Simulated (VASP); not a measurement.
# Ag (P6_3/mmc) in VASP: elastic constants with LDA

Aim: the elastic constants of Ag with LDA.

Program: VASP 6.6.1. These are calculated values, not measurements. Logs are shortened: lines on timing, memory, paths and dates and some standing lists are left out, and cuts for length are marked.

### Step 1. The cell of the first run

The structure is hexagonal, space group P6_3/mmc (No. 194). Conventional cell: a = 2.815 Å, b = 2.815 Å, c = 4.613 Å, α = 90.00°, β = 90.00°, γ = 120.00°. Ag (site symmetry -6m2) has 12 Ag at 2.81 to 2.82 Å within 3.7 Å.

This isn't the form of Ag at room conditions, which is fcc.

### Step 2. Elastic constants, LDA

Contents of INCAR:

```
ALGO = Normal ; EDIFF = 1E-8
ENCUT = 600 ; IBRION = 6
ISIF = 3 ; ISMEAR = -1
LASPH = True ; LCHARG = False
LREAL = False ; LWAVE = False
NBANDS = 18 ; NELM = 60
NFREE = 2 ; NSW = 1
POTIM = 0.015 ; PREC = Accurate
SIGMA = 0.1
```

Contents of KPOINTS:

```
k-points
0
Gamma
  18 18 10
```

Contents of POSCAR:

```
Ag
1.0
    2.8145316150      0.0000000000      0.0000000000
   -1.4072658075      2.4374558783      0.0000000000
    0.0000000000      0.0000000000      4.6129129357
Ag
2
Direct
    0.3333333333      0.6666666667      0.2500000000
    0.6666666667      0.3333333333      0.7500000000
```

Potentials or basis: VASP PAW LDA potentials, release 64 (Ag).

Command:

```console
$ cat potpaw_LDA.64/Ag/POTCAR > POTCAR
$ mpirun -np 1 vasp_std > vasp.out
```

OUTCAR:

```text
EDIFF = 1E-8
   ENCUT = 600
   IBRION = 6
   ISIF = 3
   ISMEAR = -1
   LASPH = True
   LREAL = False
   NELM = 60
   NFREE = 2
   NSW = 1
   POTIM = 0.015
   PREC = Accurate

 ion  position               nearest neighbor table
   1  0.333  0.667  0.250-   2 2.82   2 2.82   2 2.82   2 2.82   2 2.82   2 2.82
   2  0.667  0.333  0.750-   1 2.82   1 2.82   1 2.82   1 2.82   1 2.82   1 2.82

  LATTYP: Found a hexagonal cell.
 ALAT       =     2.8145316150
 C/A-ratio  =     1.6389629134

  Lattice vectors:

 A1 = (   2.8145316150,   0.0000000000,   0.0000000000)
 A2 = (  -1.4072658075,   2.4374558783,   0.0000000000)
 A3 = (   0.0000000000,   0.0000000000,   4.6129129357)

Analysis of symmetry for initial positions (statically):
=====================================================================
 Subroutine PRICEL returns:
 Original cell was already a primitive cell.

 Routine SETGRP: Setting up the symmetry group for a
 hexagonal supercell.

 Subroutine GETGRP returns: Found 24 space group operations
 (whereof 12 operations were pure point group operations)
 out of a pool of 24 trial point group operations.

The static configuration has the point symmetry D_3d.
 The point group associated with its full space group is D_6h.

Analysis of symmetry for dynamics (positions and initial velocities):
=====================================================================
 Subroutine PRICEL returns:
 Original cell was already a primitive cell.

 Routine SETGRP: Setting up the symmetry group for a
 hexagonal supercell.

 Subroutine GETGRP returns: Found 24 space group operations
 (whereof 12 operations were pure point group operations)
 out of a pool of 24 trial point group operations.

The dynamic configuration has the point symmetry D_3d.
 The point group associated with its full space group is D_6h.

 Subroutine INISYM returns: Found 24 space group operations
 (whereof 12 operations are pure point group operations),
 and found     1 'primitive' translations

----------------------------------------------------------------------------------------

                                     Primitive cell

  volume of cell :      31.6460

  direct lattice vectors                    reciprocal lattice vectors
     2.814531615  0.000000000  0.000000000     0.355298905  0.205131918  0.000000000
    -1.407265807  2.437455878  0.000000000     0.000000000  0.410263837  0.000000000
     0.000000000  0.000000000  4.612912936     0.000000000  0.000000000  0.216782760

  length of vectors
     2.814531615  2.814531615  4.612912936     0.410263837  0.410263837  0.216782760

  position of ions in fractional coordinates (direct lattice)
     0.333333333  0.666666667  0.250000000
     0.666666667  0.333333333  0.750000000

  ion indices of the primitive-cell ions
   primitive index   ion index
                 1           1
                 2           2

----------------------------------------------------------------------------------------

 KPOINTS: k-points

Automatic generation of k-mesh.
[... 116 lines left out ...]

------------------------ aborting loop because EDIFF is reached ----------------------------------------

  FORCE on cell =-STRESS in cart. coord.  units (eV):
  Direction    XX          YY          ZZ          XY          YZ          ZX
  --------------------------------------------------------------------------------------
  -------------------------------------------------------------------------------------
  Total        0.4222121      0.4222121      0.4195846      0.0000000      0.0000000      0.0000000
  in kB       21.3758344     21.3758344     21.2428098      0.0000000      0.0000000      0.0000000
  external PRESSURE =      21.3314929 kB  Pullay stress =       0.0000000 kB
[... 89 lines left out ...]
  FREE ENERGIE OF THE ION-ELECTRON SYSTEM (eV)
  ---------------------------------------------------
  free  energy   TOTEN  =        -7.5434652637 eV

  energy  without entropy=       -7.5225313877  energy(sigma->0) =       -7.53299833

[... ionic steps 4 to 14 ...]

--------------------------------------- Ionic step       15  -------------------------------------------

 number of electron      22.0000003 magnetization

------------------------ aborting loop because EDIFF is reached ----------------------------------------
[... 67 lines left out ...]
--------------------------------------- Ionic step       17  -------------------------------------------

 number of electron      22.0000004 magnetization

 Free energy of the ion-electron system (eV)
  ---------------------------------------------------
  ext. energy  EPLUGINS =         0.00000000
  ---------------------------------------------------
  free energy    TOTEN  =        -7.55396122 eV

  energy without entropy =       -7.53329059  energy(sigma->0) =       -7.54362591

 E-fermi :   9.2341     XC(G=0): -13.0274

 val. band max:        9.2326453399   @ k =   0.4444   0.0556   0.3000
 cond. band min:       9.2368792202   @ k =   0.3333   0.0556   0.4000
 fundamental gap:      0.0042338803
 Fermi energy:         9.2340677628

 k-point     1 :       0.0000    0.0000    0.0000
  band No.  band energies     occupation
      1       0.8476      2.00000
      2       2.3416      2.00000
      3       4.1570      2.00000
      4       4.2808      2.00000
      5       4.2808      2.00000
      6       4.5545      2.00000
[... 481 lines left out ...]
      5       4.5255      2.00000
      6       4.7543      2.00000
[... 10 lines left out ...]
     17      20.8699      0.00000
     18      24.7584      0.00000

 [... further k-points ...]

------------------------ aborting loop because EDIFF is reached ----------------------------------------

  FORCE on cell =-STRESS in cart. coord.  units (eV):
  Direction    XX          YY          ZZ          XY          YZ          ZX
  --------------------------------------------------------------------------------------
  -------------------------------------------------------------------------------------
  Total        0.4251324      0.4251324      0.4256088     -0.0000000      0.0000000      0.0000000
  in kB       21.5236835     21.5236835     21.5478066     -0.0000000      0.0000000      0.0000000
  external PRESSURE =      21.5317246 kB  Pullay stress =       0.0000000 kB
[... 17 lines left out ...]
  FREE ENERGIE OF THE ION-ELECTRON SYSTEM (eV)
  ---------------------------------------------------
  free  energy   TOTEN  =        -7.5539612189 eV

  energy  without entropy=       -7.5332905928  energy(sigma->0) =       -7.54362591

 INTERNAL STRAIN TENSORS FROM STRAINED CELLS
 ============================================

 INTERNAL STRAIN TENSOR FOR ION    1 for displacements in x,y,z  (eV/Angst):
          X           Y           Z          XY          YZ          ZX
  --------------------------------------------------------------------------------
  x     0.00000     0.00000    -0.00000    -1.42095     0.00000     0.00000
  y    -1.43322     1.48078     0.00000    -0.00000     0.00004    -0.00003
  z     0.00000    -0.00000     0.00000    -0.00000     0.00406     0.00000

 INTERNAL STRAIN TENSORS FROM DISPLACED ATOMS
 ============================================

 INTERNAL STRAIN TENSOR FOR ION    1 for displacements in x,y,z  (eV/Angst):
          X           Y           Z          XY          YZ          ZX
  --------------------------------------------------------------------------------
  x     0.00000     0.00000     0.00000    -1.45025     0.00000     0.00000
  y    -1.45025     1.45025     0.00000     0.00000     0.00000     0.00000
  z     0.00000    -0.00000     0.00000     0.00000     0.00000     0.00000

 INTERNAL STRAIN TENSOR FOR ION    2 for displacements in x,y,z  (eV/Angst):
          X           Y           Z          XY          YZ          ZX
  --------------------------------------------------------------------------------
  x     0.00000     0.00000     0.00000     1.45025     0.00000     0.00000
  y     1.45025    -1.45025     0.00000    -0.00000     0.00000     0.00000
  z    -0.00000     0.00000     0.00000     0.00000    -0.00000     0.00000

 Eigenvectors and eigenvalues of the dynamical matrix
 ----------------------------------------------------

   1 f  =    5.825072 THz    36.600007 2PiTHz  194.303488 cm-1    24.090551 meV
             X         Y         Z           dx          dy          dz
     -0.000000  1.624971  1.153228     0.000000    0.000000    0.707107
      1.407266  0.812485  3.459685     0.000000   -0.000000   -0.707107
[... 11 lines left out ...]
   4 f  =    0.000000 THz     0.000000 2PiTHz    0.000000 cm-1     0.000000 meV
             X         Y         Z           dx          dy          dz
     -0.000000  1.624971  1.153228     0.707107    0.000000    0.000000
      1.407266  0.812485  3.459685     0.707107    0.000000    0.000000

   5 f/i=    0.000000 THz     0.000000 2PiTHz    0.000001 cm-1     0.000000 meV
             X         Y         Z           dx          dy          dz
     -0.000000  1.624971  1.153228     0.000000    0.675106   -0.210315
      1.407266  0.812485  3.459685     0.000000    0.675106   -0.210315

   6 f/i=    0.000000 THz     0.000000 2PiTHz    0.000002 cm-1     0.000000 meV
             X         Y         Z           dx          dy          dz
     -0.000000  1.624971  1.153228     0.000000   -0.210315   -0.675106
      1.407266  0.812485  3.459685     0.000000   -0.210315   -0.675106

--------------------------------------------------------------------------------------------------------

 ELASTIC MODULI CONTR FROM IONIC RELAXATION (kBar)
 Direction    XX          YY          ZZ          XY          YZ          ZX
 --------------------------------------------------------------------------------
 XX         -94.1620     94.1620      0.0000      0.0000     -0.0000      0.0000
 YY          94.1620    -94.1620      0.0000     -0.0000      0.0000      0.0000
 ZZ           0.0000      0.0000      0.0000      0.0000      0.0000      0.0000
 XY           0.0000     -0.0000      0.0000    -94.1620      0.0000      0.0000
 YZ          -0.0000      0.0000      0.0000      0.0000     -0.0000      0.0000
 ZX           0.0000      0.0000      0.0000      0.0000      0.0000      0.0000
 --------------------------------------------------------------------------------

 TOTAL ELASTIC MODULI (kBar)
 Direction    XX          YY          ZZ          XY          YZ          ZX
 --------------------------------------------------------------------------------
 XX        2050.1046   1362.8165   1018.1306      0.0000     -0.0000      0.0000
 YY        1362.8165   2050.1046   1018.1306     -0.0000      0.0000      0.0000
 ZZ        1018.1306   1018.1306   2351.4488      0.0000      0.0000      0.0000
 XY           0.0000     -0.0000      0.0000    343.6441      0.0000      0.0000
 YZ          -0.0000      0.0000      0.0000      0.0000    303.1948      0.0000
 ZX           0.0000      0.0000      0.0000      0.0000      0.0000    303.1948
 --------------------------------------------------------------------------------
```

It took 1.7 h on 1 thread of Oxide Virtual Turin-like, shared host; peak memory 0.97 GiB.

Results:

```
Voigt bulk modulus            : 149 GPa
Highest phonon frequency at Γ : 194 cm⁻¹
```

Phonon frequencies in cm⁻¹ (negative: imaginary):
```csv
q point,frequencies
"(0.000, 0.000, 0.000)",0 0 0 76 76 194
```

Elastic tensor in Voigt notation (GPa, in the Cartesian axes of the cell as first typed):
```
207 138 104   0   0   0
138 207 104   0   0   0
104 104 237   0   0   0
  0   0   0  30   0   0
  0   0   0   0  30   0
  0   0   0   0   0  34
```

Clamped-ion elastic tensor (GPa):
```
217 129 104   0   0   0
129 217 104   0   0   0
104 104 237   0   0   0
  0   0   0  30   0   0
  0   0   0   0  30   0
  0   0   0   0   0  44
```

Pressure term: the cell is under a pressure of 2.1 GPa, the mean of the first three numbers on OUTCAR's first "in kB" line. By the convention of its IBRION = 6 tables, VASP leaves the pressure out of the nine constants of the upper-left block (C11, C12, …, C33). The slopes of stress against strain, which give the moduli and decide stability, include it. So 2.1 GPa was added to those nine, and the others, such as C44, are unchanged. That makes C11 207 GPa in place of 205, and the Voigt bulk modulus 149 GPa in place of 147. The table in the OUTCAR excerpt is as VASP printed it.

Caveat: the cell is under stress, which shifts elastic constants.
